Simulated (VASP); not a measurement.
# ZrTaZn4 (F-43m) in VASP: notebook

ZrTaZn4 is run at these levels: PBE; tasks: single point, relaxation of cell and atoms.

Everything below comes from runs of VASP 6.6.1. Logs are shortened: lines on timing, memory, paths and dates and some standing lists are left out, and cuts for length are marked.

### 1 The cell of the first run

Symmetry: F-43m, No. 216, cubic system. The conventional cell has a = 7.249 Å, b = 7.249 Å, c = 7.249 Å, α = 90.00°, β = 90.00°, γ = 90.00°. Zr (site symmetry -43m) has 12 Zn at 3.01 Å and 4 Ta at 3.14 Å within 4.0 Å. Within 4.0 Å of Ta (site symmetry -43m) lie 12 Zn at 3.00 Å and 4 Zr at 3.14 Å. Zn (site symmetry 3m) has 6 Zn at 2.55 to 2.57 Å and 3 Ta at 3.00 Å and 3 Zr at 3.01 Å within 3.4 Å.

### 2 Single point, PBE

INCAR

```
SYSTEM = ZrTaZn4
PREC = Accurate
ENCUT = 520
EDIFF = 1E-7
ISMEAR = 0
SIGMA = 0.1
LREAL = .False.
LASPH = .True.
NELM = 100
ALGO = Fast
ISIF = 2
LWAVE = .False.
LCHARG = .True.
GGA = PE
LELF = .True.
LVHAR = .True.
NBANDS = 44
```

KPOINTS

```
Automatic mesh
0
Gamma
  10 10 10
  0 0 0
```

POSCAR

```
ZrTaZn4
1.0
    0.0000000000      3.6245633173      3.6245633173
    3.6245633173      0.0000000000      3.6245633173
    3.6245633173      3.6245633173      0.0000000000
Zr Ta Zn
1 1 4
Direct
    0.7500000000      0.7500000000      0.7500000000
    0.0000000000      0.0000000000      0.0000000000
    0.8762023202      0.3745992266      0.3745992266
    0.3745992266      0.3745992266      0.3745992266
    0.3745992266      0.8762023202      0.3745992266
    0.3745992266      0.3745992266      0.8762023202
```

Potentials or basis: VASP PAW PBE potentials, release 64 (Zr_sv, Ta_pv, Zn).

On the command line:

```sh
> cat potpaw_PBE.64/Zr_sv/POTCAR potpaw_PBE.64/Ta_pv/POTCAR potpaw_PBE.64/Zn/POTCAR > POTCAR
> mpirun -np 1 vasp_std > vasp.out
```

OUTCAR:

```text
SYSTEM = ZrTaZn4
   PREC = Accurate
   ENCUT = 520
   EDIFF = 1E-7
   ISMEAR = 0
   LREAL = .False.
   LASPH = .True.
   NELM = 100
   ISIF = 2
   GGA = PE

 ion  position               nearest neighbor table
   1  0.750  0.750  0.750-   5 3.01   6 3.01   3 3.01   6 3.01   3 3.01   5 3.01   4 3.01   4 3.01
                             4 3.01   3 3.01   5 3.01   6 3.01   2 3.14   2 3.14   2 3.14   2 3.14
   2  0.000  0.000  0.000-   3 3.00   5 3.00   6 3.00   4 3.00   4 3.00   4 3.00   3 3.00   3 3.00
                             6 3.00   5 3.00   5 3.00   6 3.00   1 3.14   1 3.14   1 3.14   1 3.14
   3  0.876  0.375  0.375-   4 2.55   5 2.55   6 2.55   5 2.57   6 2.57   4 2.57   2 3.00   2 3.00
                             2 3.00   1 3.01   1 3.01   1 3.01
   4  0.375  0.375  0.375-   3 2.55   5 2.55   6 2.55   3 2.57   5 2.57   6 2.57   2 3.00   2 3.00
                             2 3.00   1 3.01   1 3.01   1 3.01
   5  0.375  0.876  0.375-   3 2.55   4 2.55   6 2.55   3 2.57   6 2.57   4 2.57   2 3.00   2 3.00
                             2 3.00   1 3.01   1 3.01   1 3.01
   6  0.375  0.375  0.876-   3 2.55   4 2.55   5 2.55   5 2.57   3 2.57   4 2.57   2 3.00   2 3.00
                             2 3.00   1 3.01   1 3.01   1 3.01

  LATTYP: Found a face centered cubic cell.
 ALAT       =     7.2491266346

  Lattice vectors:

 A1 = (   0.0000000000,   3.6245633173,   3.6245633173)
 A2 = (   3.6245633173,   0.0000000000,   3.6245633173)
 A3 = (   3.6245633173,   3.6245633173,   0.0000000000)

Analysis of symmetry for initial positions (statically):
=====================================================================
 Subroutine PRICEL returns:
 Original cell was already a primitive cell.

 Routine SETGRP: Setting up the symmetry group for a
 face centered cubic supercell.

 Subroutine GETGRP returns: Found 24 space group operations
 (whereof 24 operations were pure point group operations)
 out of a pool of 48 trial point group operations.

The static configuration has the point symmetry T_d .

Analysis of symmetry for dynamics (positions and initial velocities):
=====================================================================
 Subroutine PRICEL returns:
 Original cell was already a primitive cell.

 Routine SETGRP: Setting up the symmetry group for a
 face centered cubic supercell.

 Subroutine GETGRP returns: Found 24 space group operations
 (whereof 24 operations were pure point group operations)
 out of a pool of 48 trial point group operations.

The dynamic configuration has the point symmetry T_d .

 Subroutine INISYM returns: Found 24 space group operations
 (whereof 24 operations are pure point group operations),
 and found     1 'primitive' translations

----------------------------------------------------------------------------------------

                                     Primitive cell

  volume of cell :      95.2351

  direct lattice vectors                    reciprocal lattice vectors
     0.000000000  3.624563317  3.624563317    -0.137947652  0.137947652  0.137947652
     3.624563317  0.000000000  3.624563317     0.137947652 -0.137947652  0.137947652
     3.624563317  3.624563317  0.000000000     0.137947652  0.137947652 -0.137947652

  length of vectors
     5.125906601  5.125906601  5.125906601     0.238932342  0.238932342  0.238932342

  position of ions in fractional coordinates (direct lattice)
     0.750000000  0.750000000  0.750000000
     0.000000000  0.000000000  0.000000000
     0.876202320  0.374599227  0.374599227
     0.374599227  0.374599227  0.374599227
     0.374599227  0.876202320  0.374599227
     0.374599227  0.374599227  0.876202320

  ion indices of the primitive-cell ions
   primitive index   ion index
                 1           1
                 2           2
                 3           3
                 4           4
                 5           5
                 6           6

----------------------------------------------------------------------------------------

 KPOINTS: Automatic mesh

Automatic generation of k-mesh.
 Grid dimensions read from file:
 generate k-points for:   10   10   10

 Generating k-lattice:

  Cartesian coordinates                     Fractional coordinates (reciprocal lattice)
    -0.013794765  0.013794765  0.013794765     0.100000000  0.000000000  0.000000000
     0.013794765 -0.013794765  0.013794765     0.000000000  0.100000000  0.000000000
     0.013794765  0.013794765 -0.013794765     0.000000000  0.000000000  0.100000000

  Length of vectors
     0.023893234  0.023893234  0.023893234

  Shift w.r.t. Gamma in fractional coordinates (k-lattice)
     0.000000000  0.000000000  0.000000000

 Subroutine IBZKPT returns following result:
 ===========================================

 Found     47 irreducible k-points:

 Following reciprocal coordinates:
            Coordinates               Weight
  0.000000  0.000000  0.000000      1.000000
  0.100000  0.000000  0.000000      8.000000
  0.200000  0.000000  0.000000      8.000000
  0.300000  0.000000  0.000000      8.000000
  0.400000  0.000000  0.000000      8.000000
  0.500000  0.000000  0.000000      4.000000
[... 16 lines left out ...]
  0.300000  0.300000  0.000000      6.000000
  0.400000  0.300000  0.000000     24.000000
 [... further k-points ...]
   k-points           NKPTS =     47   k-points in BZ     NKDIM =     47   number of bands    NBANDS=     44
   number of dos      NEDOS =    301   number of ions     NIONS =      6
   total plane-waves  NPLWV =  64000
   dimension x,y,z NGX =    40 NGY =   40 NGZ =   40
   dimension x,y,z NGXF=    80 NGYF=   80 NGZF=   80
   ions per type =               1   1   4
   NGX,Y,Z   is equivalent  to a cutoff of  12.97, 12.97, 12.97 a.u.
   NGXF,Y,Z  is equivalent  to a cutoff of  25.95, 25.95, 25.95 a.u.
 SYSTEM =  ZrTaZn4
   PREC   = accura    normal or accurate (medium, high low for compatibility)
   ISTART =      0    job   : 0-new  1-cont  2-samecut
   ICHARG =      2    charge: 1-file 2-atom 10-const
   ISPIN  =      1    spin polarized calculation?
   LNONCOLLINEAR =      F non collinear calculations
   LSORBIT =      F    spin-orbit coupling
   LASPH  =      T    aspherical Exc in radial PAW
   ENCUT  =  520.0 eV  38.22 Ry    6.18 a.u.   9.53  9.53  9.53*2*pi/ulx,y,z
   NELM   =    100;   NELMIN=  2; NELMDL= -5     # of ELM steps
   EDIFF  = 0.1E-06   stopping-criterion for ELM
   LREAL  =      F    real-space projection
   EDIFFG = 0.1E-05   stopping-criterion for IOM
   NSW    =      0    number of steps for IOM
   IBRION =     -1    ionic relax: 0-MD 1-quasi-New 2-CG
   NFREE  =      0    steps in history (QN), initial steepest desc. (CG)
   ISIF   =      2    stress and relaxation
   ISYM   =      2    0-nonsym 1-usesym 2-fastsym
   POTIM  = 0.5000    time-step for ionic-motion
   TEBEG  =    0.0;   TEEND  =   0.0 temperature during run
   PSTRESS=    0.0 pullay stress
   NELECT =      71.0000    total number of electrons
   NUPDOWN=      -1.0000    fix difference up-down
   EMIN   =  10.00;   EMAX   =-10.00  energy-range for DOS
   EFERMI =   0.00;   METHOD = LEGACY
   ISMEAR =     0;   SIGMA  =   0.10  broadening in eV -4-tet -1-fermi 0-gaus
   EFERMI_NEDOS =   21; number of points for ismear=-14 and -15
   IALGO  =     68    algorithm
   IMIX   =      4    mixing-type and parameters
     AMIX     =   0.40;   BMIX     =  1.00
     AMIX_MAG =   1.60;   BMIX_MAG =  1.00
  volume/ion in A,a.u.               =      15.87       107.11
  Fermi-wavevector in a.u.,A,eV,Ry     =   1.484438  2.805180 29.981183  2.203555
  Thomas-Fermi vector in A             =   2.597974
   LORBIT       =      0    0 simple, 1 ext, 2 COOP (PROOUT), +10 PAW based schemes
   GGA     = PE    functional components
   LHFCALC =     F    Hartree Fock is set to
   AEXX    =    0.0000 exact exchange contribution
   IVDW    =     0    specifies the selected vdW correction
   LEPSILON=     F    determine dielectric tensor
   LRPA    =     F    only Hartree local field effects (RPA)
 non-spin polarized calculation
 RMM-DIIS sequential band-by-band and
 Gauss-broadening in eV      SIGMA  =   0.10
  energy-cutoff  :      520.00
  volume of cell :       95.24
 maximum number of plane-waves:      2637
 NGX is ok and might be reduce to    40

 number of electron      71.0000039 magnetization

 Free energy of the ion-electron system (eV)
  ---------------------------------------------------
  ext. energy  EPLUGINS =         0.00000000
  ---------------------------------------------------
  free energy    TOTEN  =       -25.71608237 eV

  energy without entropy =      -25.68587189  energy(sigma->0) =      -25.70097713

 E-fermi :   4.9552     XC(G=0): -12.0364

 val. band max:        4.9498256634   @ k =   0.5000   0.4000   0.1000
 cond. band min:       4.9688682979   @ k =  -0.3000   0.3000   0.1000
 fundamental gap:      0.0190426345
 Fermi energy:         4.9551972029

 k-point     1 :       0.0000    0.0000    0.0000
  band No.  band energies     occupation
      1     -43.3377      2.00000
      2     -29.2586      2.00000
      3     -29.2586      2.00000
      4     -29.2586      2.00000
      5     -21.4008      2.00000
      6     -21.4008      2.00000
[... 36 lines left out ...]
     43       8.8225      0.00000
     44      11.6923      0.00000

 k-point     2 :       0.1000    0.0000    0.0000
  band No.  band energies     occupation
      1     -43.3377      2.00000
      2     -29.2587      2.00000
      3     -29.2587      2.00000
      4     -29.2587      2.00000
      5     -21.4016      2.00000
      6     -21.4007      2.00000
[... 36 lines left out ...]
     43       9.1075      0.00000
     44      10.3749      0.00000

 k-point     3 :       0.2000    0.0000    0.0000
  band No.  band energies     occupation
      1     -43.3377      2.00000
      2     -29.2589      2.00000
      3     -29.2588      2.00000
      4     -29.2588      2.00000
      5     -21.4037      2.00000
      6     -21.4005      2.00000
[... 36 lines left out ...]
     43       9.1215      0.00000
     44      10.1217      0.00000

 k-point     4 :       0.3000    0.0000    0.0000
  band No.  band energies     occupation
      1     -43.3377      2.00000
      2     -29.2592      2.00000
      3     -29.2590      2.00000
      4     -29.2590      2.00000
      5     -21.4061      2.00000
      6     -21.4003      2.00000
[... 882 lines left out ...]
     43       9.1236      0.00000
     44       9.5934      0.00000

 k-point    23 :       0.3000    0.3000    0.0000
  band No.  band energies     occupation
      1     -43.3377      2.00000
      2     -29.2596      2.00000
      3     -29.2596      2.00000
      4     -29.2584      2.00000
      5     -21.4075      2.00000
      6     -21.4003      2.00000
[... 36 lines left out ...]
     43       9.9912      0.00000
     44      10.1752      0.00000

 k-point    24 :       0.4000    0.3000    0.0000
  band No.  band energies     occupation
      1     -43.3377      2.00000
      2     -29.2600      2.00000
      3     -29.2598      2.00000
      4     -29.2582      2.00000
      5     -21.4087      2.00000
      6     -21.4005      2.00000
[... 36 lines left out ...]
     43       9.8514      0.00000
     44      10.5643      0.00000

 [... further k-points ...]

------------------------ aborting loop because EDIFF is reached ----------------------------------------

  FORCE on cell =-STRESS in cart. coord.  units (eV):
  Direction    XX          YY          ZZ          XY          YZ          ZX
  --------------------------------------------------------------------------------------
  -------------------------------------------------------------------------------------
  Total        0.2245818      0.2245818      0.2245818      0.0000000      0.0000000      0.0000000
  in kB        3.7782279      3.7782279      3.7782279      0.0000000      0.0000000      0.0000000
  external PRESSURE =       3.7782279 kB  Pullay stress =       0.0000000 kB

 VOLUME and BASIS-vectors are now :
 -----------------------------------------------------------------------------
  energy-cutoff  :      520.00
  volume of cell :       95.24
      direct lattice vectors                 reciprocal lattice vectors
     0.000000000  3.624563317  3.624563317    -0.137947652  0.137947652  0.137947652
     3.624563317  0.000000000  3.624563317     0.137947652 -0.137947652  0.137947652
     3.624563317  3.624563317  0.000000000     0.137947652  0.137947652 -0.137947652

 POSITION                                       TOTAL-FORCE (eV/Angst)
 -----------------------------------------------------------------------------------
      5.43684      5.43684      5.43684        -0.000000     -0.000000     -0.000000
      0.00000      0.00000      0.00000        -0.000000     -0.000000     -0.000000
      2.71552      4.53361      4.53361         0.000879     -0.000879     -0.000879
      2.71552      2.71552      2.71552         0.000879      0.000879      0.000879
      4.53361      2.71552      4.53361        -0.000879      0.000879     -0.000879
      4.53361      4.53361      2.71552        -0.000879     -0.000879      0.000879
 -----------------------------------------------------------------------------------
    total drift:                               -0.000000     -0.000000     -0.000001

  FREE ENERGIE OF THE ION-ELECTRON SYSTEM (eV)
  ---------------------------------------------------
  free  energy   TOTEN  =       -25.7160823745 eV

  energy  without entropy=      -25.6858718917  energy(sigma->0) =      -25.70097713
```

It took 3.9 min on 1 thread of AMD EPYC 9R45 (Zen 5), shared host; peak memory 0.33 GiB.

What came out:

```yaml
Free_energy: -25.7161 eV
Pressure: 0.4 GPa
Band_gap_on_the_k_mesh: zero (an odd number of electrons rules out a gap without spin polarisation)
```

Levels at points of the mesh, in eV from the Fermi level:
```csv
k point,band 34,band 35,band 36,band 37,band 38,band 39
"(0.00, 0.00, 0.00)",-1.68,-1.06,-1.06,-1.06,2.85,3.54
"(0.50, 0.00, 0.00)",-0.84,-0.12,-0.12,-0.11,2.65,2.65
"(0.50, 0.50, 0.00)",0.15,0.15,0.34,0.87,2.01,2.47
```

Caveat: spin-orbit coupling is left out, which moves the levels of the heavy elements.

[end of part 1 of 2]
